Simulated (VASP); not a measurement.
# MnO (P6_3mc) in VASP: further runs

Runs on MnO. Level: PBEsol+U. Tasks: single point.

All numbers are computed with VASP 6.6.1; they aren't measurements. Logs are shortened: lines on timing, memory, paths and dates and some standing lists are left out, and cuts for length are marked.

**1. The cell of the first run**

The structure is hexagonal, space group P6_3mc (No. 186). Conventional cell: a = 3.372 Å, b = 3.372 Å, c = 5.386 Å, α = 90.00°, β = 90.00°, γ = 120.00°. Within 2.6 Å of Mn (site symmetry 3m) lie 4 O at 1.96 to 2.08 Å. Within 2.6 Å of O (site symmetry 3m) lie 4 Mn at 1.96 to 2.08 Å.

**2. Single point, PBEsol+U, collinear spin, ferromagnetic start**

POSCAR

```
MnO
1.0
    3.3717000000      0.0000000000      0.0000000000
   -1.6858500000      2.9199778539      0.0000000000
    0.0000000000      0.0000000000      5.3855000000
Mn O
2 2
Direct
    0.6666666667      0.3333333333      0.5109600000
    0.3333333333      0.6666666667      0.0109600000
    0.6666666667      0.3333333333      0.8754700000
    0.3333333333      0.6666666667      0.3754700000
```

INCAR.step1

```
ALGO     = Normal         # electronic algorithm
EDIFF    = 1E-6           # SCF threshold, eV
ENCUT    = 520            # plane-wave cutoff, eV
GGA      = PS             # functional
ISIF     = 2              # what is computed and relaxed
ISMEAR   = -1             # smearing method
ISPIN    = 2              # spin polarisation
LASPH    = True           # aspherical terms in the spheres
LCHARG   = True           # write CHGCAR
LDAU     = True           # DFT+U
LDAUJ    = 0 0          
LDAUL    = 2 -1           # shell
LDAUPRINT= 1            
LDAUTYPE = 2            
LDAUU    = 3 0            # U, eV
LMAXMIX  = 4              # l up to which the mixer works
LREAL    = False          # projectors in reciprocal space
LWAVE    = False          # write WAVECAR
MAGMOM   = 4 4 0 0        # initial moments
NBANDS   = 31             # bands
NELM     = 150            # most SCF steps
PREC     = Accurate       # precision mode
SIGMA    = 0.05           # smearing width, eV
```

KPOINTS.step1

```
k-points
0
Gamma
  9 9 5
```

INCAR.step2

```
ALGO     = Normal         # electronic algorithm
EDIFF    = 1E-6           # SCF threshold, eV
ENCUT    = 520            # plane-wave cutoff, eV
GGA      = PS             # functional
ICHARG   = 11             # starting density
ISIF     = 2              # what is computed and relaxed
ISMEAR   = -5             # smearing method
ISPIN    = 2              # spin polarisation
LASPH    = True           # aspherical terms in the spheres
LCHARG   = False          # write CHGCAR
LDAU     = True           # DFT+U
LDAUJ    = 0 0          
LDAUL    = 2 -1           # shell
LDAUPRINT= 1            
LDAUTYPE = 2            
LDAUU    = 3 0            # U, eV
LMAXMIX  = 4              # l up to which the mixer works
LORBIT   = 10             # projections on sites
LREAL    = False          # projectors in reciprocal space
LWAVE    = False          # write WAVECAR
MAGMOM   = 4 4 0 0        # initial moments
NEDOS    = 2001           # points of the DOS
NELM     = 150            # most SCF steps
PREC     = Accurate       # precision mode
SIGMA    = 0.05           # smearing width, eV
```

KPOINTS.step2

```
k-points
0
Gamma
  14 14 8
```

Potentials or basis: VASP PAW PBE potentials, release 64 (Mn_pv, O).

On the command line:

```bash
$ cat potpaw_PBE.64/Mn_pv/POTCAR potpaw_PBE.64/O/POTCAR > POTCAR
$ cp INCAR.step1 INCAR
$ cp KPOINTS.step1 KPOINTS
$ mpirun -np 1 vasp_std > vasp.out
$ cp INCAR.step2 INCAR
$ cp KPOINTS.step2 KPOINTS
$ mpirun -np 1 vasp_std > vasp.out
```

OUTCAR:

```text
EDIFF = 1E-6
   ENCUT = 520
   GGA = PS
   ICHARG = 11
   ISIF = 2
   ISMEAR = -5
   ISPIN = 2
   LASPH = True
   LORBIT = 10
   LREAL = False
   NELM = 150
   PREC = Accurate

 ion  position               nearest neighbor table
   1  0.667  0.333  0.511-   3 1.96   4 2.08   4 2.08   4 2.08
   2  0.333  0.667  0.011-   4 1.96   3 2.08   3 2.08   3 2.08
   3  0.667  0.333  0.875-   1 1.96   2 2.08   2 2.08   2 2.08
   4  0.333  0.667  0.375-   2 1.96   1 2.08   1 2.08   1 2.08

  LATTYP: Found a hexagonal cell.
 ALAT       =     3.3717000000
 C/A-ratio  =     1.5972654744

  Lattice vectors:

 A1 = (   3.3717000000,   0.0000000000,   0.0000000000)
 A2 = (  -1.6858500000,   2.9199778539,   0.0000000000)
 A3 = (   0.0000000000,   0.0000000000,   5.3855000000)

Analysis of symmetry for initial positions (statically):
=====================================================================
 Subroutine PRICEL returns:
 Original cell was already a primitive cell.

 Routine SETGRP: Setting up the symmetry group for a
 hexagonal supercell.

 Subroutine GETGRP returns: Found 12 space group operations
 (whereof  6 operations were pure point group operations)
 out of a pool of 24 trial point group operations.

The static configuration has the point symmetry C_3v.
 The point group associated with its full space group is C_6v.

Analysis of symmetry for dynamics (positions and initial velocities):
=====================================================================
 Subroutine PRICEL returns:
 Original cell was already a primitive cell.

 Routine SETGRP: Setting up the symmetry group for a
 hexagonal supercell.

 Subroutine GETGRP returns: Found 12 space group operations
 (whereof  6 operations were pure point group operations)
 out of a pool of 24 trial point group operations.

The dynamic configuration has the point symmetry C_3v.
 The point group associated with its full space group is C_6v.

Analysis of structural, dynamic, and magnetic symmetry:
=====================================================================
 Subroutine PRICEL returns:
 Original cell was already a primitive cell.

 Routine SETGRP: Setting up the symmetry group for a
 hexagonal supercell.

 Subroutine GETGRP returns: Found 12 space group operations
 (whereof  6 operations were pure point group operations)
 out of a pool of 24 trial point group operations.

The overall configuration has the point symmetry C_3v.
 The point group associated with its full space group is C_6v.

 Subroutine INISYM returns: Found 12 space group operations
 (whereof  6 operations are pure point group operations),
 and found     1 'primitive' translations

----------------------------------------------------------------------------------------

                                     Primitive cell

  volume of cell :      53.0218

  direct lattice vectors                    reciprocal lattice vectors
     3.371700000  0.000000000  0.000000000     0.296586292  0.171234175  0.000000000
    -1.685850000  2.919977854  0.000000000     0.000000000  0.342468351  0.000000000
[... 148 lines left out ...]
 -0.0000  0.0419  0.0000  0.0000 -0.0195
  0.0000  0.0000  0.0806 -0.0000 -0.0000
 -0.0195  0.0000 -0.0000  0.0419  0.0000
  0.0000 -0.0195 -0.0000  0.0000  0.0479

 occupancies and eigenvectors

  o =  0.0252  v =  0.0000  0.0000  0.0000  0.0000  0.0000  0.0000  0.7591  0.0000 -0.0000  0.6510      0.0000  0.0000  0.0000  0.0000  0.0000  0.0000  0.0000  0.0000  0.0000  0.0000
  o =  0.0252  v =  0.0000  0.0000  0.0000  0.0000  0.0000  0.6510  0.0000 -0.0000  0.7591  0.0000      0.0000  0.0000  0.0000  0.0000  0.0000  0.0000  0.0000  0.0000  0.0000  0.0000
  o =  0.0647  v =  0.0000  0.0000  0.0000  0.0000  0.0000  0.0000 -0.6510  0.0000  0.0000  0.7591      0.0000  0.0000  0.0000  0.0000  0.0000  0.0000  0.0000  0.0000  0.0000  0.0000
  o =  0.0647  v =  0.0000  0.0000  0.0000  0.0000  0.0000 -0.7591  0.0000 -0.0000  0.6510  0.0000      0.0000  0.0000  0.0000  0.0000  0.0000  0.0000  0.0000  0.0000  0.0000  0.0000
  o =  0.0806  v =  0.0000  0.0000  0.0000  0.0000  0.0000  0.0000  0.0000  1.0000 -0.0000 -0.0000      0.0000  0.0000  0.0000  0.0000  0.0000  0.0000  0.0000  0.0000  0.0000  0.0000
  o =  0.9413  v = -0.0000 -0.0000 -1.0000 -0.0000 -0.0000  0.0000  0.0000  0.0000  0.0000  0.0000      0.0000  0.0000  0.0000  0.0000  0.0000  0.0000  0.0000  0.0000  0.0000  0.0000
  o =  0.9414  v =  0.0000  0.4026 -0.0000  0.0000  0.9154  0.0000  0.0000  0.0000  0.0000  0.0000      0.0000  0.0000  0.0000  0.0000  0.0000  0.0000  0.0000  0.0000  0.0000  0.0000
  o =  0.9414  v = -0.9154  0.0000 -0.0000 -0.4026  0.0000  0.0000  0.0000  0.0000  0.0000  0.0000      0.0000  0.0000  0.0000  0.0000  0.0000  0.0000  0.0000  0.0000  0.0000  0.0000
  o =  0.9462  v =  0.0000 -0.9154 -0.0000 -0.0000  0.4026  0.0000  0.0000  0.0000  0.0000  0.0000      0.0000  0.0000  0.0000  0.0000  0.0000  0.0000  0.0000  0.0000  0.0000  0.0000
  o =  0.9462  v = -0.4026 -0.0000 -0.0000  0.9154  0.0000  0.0000  0.0000  0.0000  0.0000  0.0000      0.0000  0.0000  0.0000  0.0000  0.0000  0.0000  0.0000  0.0000  0.0000  0.0000

atom =   2  type =  1  l = 2

 onsite density matrix

spin component  1

  0.9422 -0.0000 -0.0000  0.0018  0.0000
 -0.0000  0.9455 -0.0000 -0.0000  0.0018
 -0.0000 -0.0000  0.9413  0.0000 -0.0000
  0.0018 -0.0000  0.0000  0.9455 -0.0000
  0.0000  0.0018 -0.0000 -0.0000  0.9422

spin component  2

  0.0479  0.0000  0.0000  0.0195  0.0000
  0.0000  0.0419 -0.0000 -0.0000  0.0195
  0.0000 -0.0000  0.0806 -0.0000 -0.0000
  0.0195 -0.0000 -0.0000  0.0419  0.0000
  0.0000  0.0195 -0.0000  0.0000  0.0479

 occupancies and eigenvectors

  o =  0.0252  v =  0.0000  0.0000  0.0000  0.0000  0.0000  0.0000 -0.7591  0.0000 -0.0000  0.6510      0.0000  0.0000  0.0000  0.0000  0.0000  0.0000  0.0000  0.0000  0.0000  0.0000
  o =  0.0252  v =  0.0000  0.0000  0.0000  0.0000  0.0000 -0.6510 -0.0000  0.0000  0.7591  0.0000      0.0000  0.0000  0.0000  0.0000  0.0000  0.0000  0.0000  0.0000  0.0000  0.0000
  o =  0.0647  v =  0.0000  0.0000  0.0000  0.0000  0.0000 -0.0000  0.6510  0.0000 -0.0000  0.7591      0.0000  0.0000  0.0000  0.0000  0.0000  0.0000  0.0000  0.0000  0.0000  0.0000
  o =  0.0647  v =  0.0000  0.0000  0.0000  0.0000  0.0000  0.7591  0.0000  0.0000  0.6510  0.0000      0.0000  0.0000  0.0000  0.0000  0.0000  0.0000  0.0000  0.0000  0.0000  0.0000
  o =  0.0806  v =  0.0000  0.0000  0.0000  0.0000  0.0000 -0.0000 -0.0000  1.0000 -0.0000 -0.0000      0.0000  0.0000  0.0000  0.0000  0.0000  0.0000  0.0000  0.0000  0.0000  0.0000
  o =  0.9413  v =  0.0000 -0.0000  1.0000  0.0000  0.0000  0.0000  0.0000  0.0000  0.0000  0.0000      0.0000  0.0000  0.0000  0.0000  0.0000  0.0000  0.0000  0.0000  0.0000  0.0000
  o =  0.9414  v =  0.0000  0.4026  0.0000  0.0000 -0.9154  0.0000  0.0000  0.0000  0.0000  0.0000      0.0000  0.0000  0.0000  0.0000  0.0000  0.0000  0.0000  0.0000  0.0000  0.0000
  o =  0.9414  v = -0.9154 -0.0000 -0.0000  0.4026  0.0000  0.0000  0.0000  0.0000  0.0000  0.0000      0.0000  0.0000  0.0000  0.0000  0.0000  0.0000  0.0000  0.0000  0.0000  0.0000
  o =  0.9462  v =  0.0000 -0.9154  0.0000 -0.0000 -0.4026  0.0000  0.0000  0.0000  0.0000  0.0000      0.0000  0.0000  0.0000  0.0000  0.0000  0.0000  0.0000  0.0000  0.0000  0.0000
  o =  0.9462  v =  0.4026 -0.0000 -0.0000  0.9154  0.0000  0.0000  0.0000  0.0000  0.0000  0.0000      0.0000  0.0000  0.0000  0.0000  0.0000  0.0000  0.0000  0.0000  0.0000  0.0000

 number of electron      38.0000000 magnetization       9.9999753

 Free energy of the ion-electron system (eV)
  ---------------------------------------------------
  ext. energy  EPLUGINS =         0.00000000
  ---------------------------------------------------
  free energy    TOTEN  =       -32.54574615 eV

  energy without entropy =      -32.54574615  energy(sigma->0) =      -32.54574615

 E-fermi :   5.2037     XC(G=0): -10.7894

 val. band max:        5.1838343489   @ k =   0.0000   0.0000   0.0000
 cond. band min:       5.2882662623   @ k =   0.0000   0.0000   0.0000
 fundamental gap:      0.1044319134
 Fermi energy:         5.2037470031

 spin component 1

 k-point     1 :       0.0000    0.0000    0.0000
  band No.  band energies     occupation
      1     -44.6143      1.00000
      2     -44.6143      1.00000
      3     -44.6117      1.00000
      4     -44.6082      1.00000
      5     -44.6082      1.00000
      6     -44.5736      1.00000
[... 1433 lines left out ...]
     26      13.0991      0.00000
     27      13.9510      0.00000

 [... further k-points ...]

------------------------ aborting loop because EDIFF is reached ----------------------------------------

  FORCE on cell =-STRESS in cart. coord.  units (eV):
  Direction    XX          YY          ZZ          XY          YZ          ZX
  --------------------------------------------------------------------------------------
  -------------------------------------------------------------------------------------
  Total        0.5863997      0.5863997      3.5550202      0.0000000      0.0000000      0.0000000
  in kB       17.7194314     17.7194314    107.4232124      0.0000000      0.0000000      0.0000000
  external PRESSURE =      47.6206917 kB  Pullay stress =       0.0000000 kB

 VOLUME and BASIS-vectors are now :
 -----------------------------------------------------------------------------
  energy-cutoff  :      520.00
  volume of cell :       53.02
      direct lattice vectors                 reciprocal lattice vectors
     3.371700000  0.000000000  0.000000000     0.296586292  0.171234175  0.000000000
    -1.685850000  2.919977854  0.000000000     0.000000000  0.342468351  0.000000000
     0.000000000  0.000000000  5.385500000     0.000000000  0.000000000  0.185683781

 POSITION                                       TOTAL-FORCE (eV/Angst)
 -----------------------------------------------------------------------------------
      1.68585      0.97333      2.75178         0.000000      0.000000     -0.794422
     -0.00000      1.94665      0.05903        -0.000000      0.000000     -0.794422
      1.68585      0.97333      4.71484        -0.000000      0.000000      0.794422
     -0.00000      1.94665      2.02209         0.000000      0.000000      0.794422
 -----------------------------------------------------------------------------------
    total drift:                               -0.000000     -0.000000      0.001994

  FREE ENERGIE OF THE ION-ELECTRON SYSTEM (eV)
  ---------------------------------------------------
  free  energy   TOTEN  =       -32.5457461544 eV

  energy  without entropy=      -32.5457461544  energy(sigma->0) =      -32.54574615

 total charge

# of ion       s       p       d       tot
------------------------------------------
    1        0.247   6.238   4.955  11.440
    2        0.247   6.238   4.955  11.440
    3        1.548   3.461   0.000   5.010
    4        1.548   3.461   0.000   5.010
--------------------------------------------------
tot          3.591  19.399   9.910  32.900

 magnetization (x)

# of ion       s       p       d       tot
------------------------------------------
    1        0.037   0.059   4.447   4.542
    2        0.037   0.059   4.447   4.542
    3        0.014   0.113   0.000   0.127
    4        0.014   0.113   0.000   0.127
--------------------------------------------------
tot          0.102   0.343   8.894   9.339
```

It took 6.2 min on 1 thread of Intel Xeon Platinum 8488C (Sapphire Rapids), shared host; peak memory 0.36 GiB.

What came out:

```yaml
Net_moment: 10.00 μB per cell
Site_moments: Mn +4.54; O +0.13 μB
Valence_electrons_inside_the_program's_atomic_spheres: Mn 11.44; O 5.01
```

Eigenvalues of the final occupation matrices:
```
    site  spin  trace               eigenvalues
site 1 d     1   4.72  0.94 0.94 0.94 0.95 0.95
site 1 d     2   0.26  0.03 0.03 0.06 0.06 0.08
site 2 d     1   4.72  0.94 0.94 0.94 0.95 0.95
site 2 d     2   0.26  0.03 0.03 0.06 0.06 0.08
```

Caveat: the PAW data sets were made with another functional, which shifts forces and pressure a little; the run started ferromagnetic, and an antiferromagnetic order may lie lower in energy. The state reached can hang on the start; a lower one may exist.

[end of part 1 of 2]
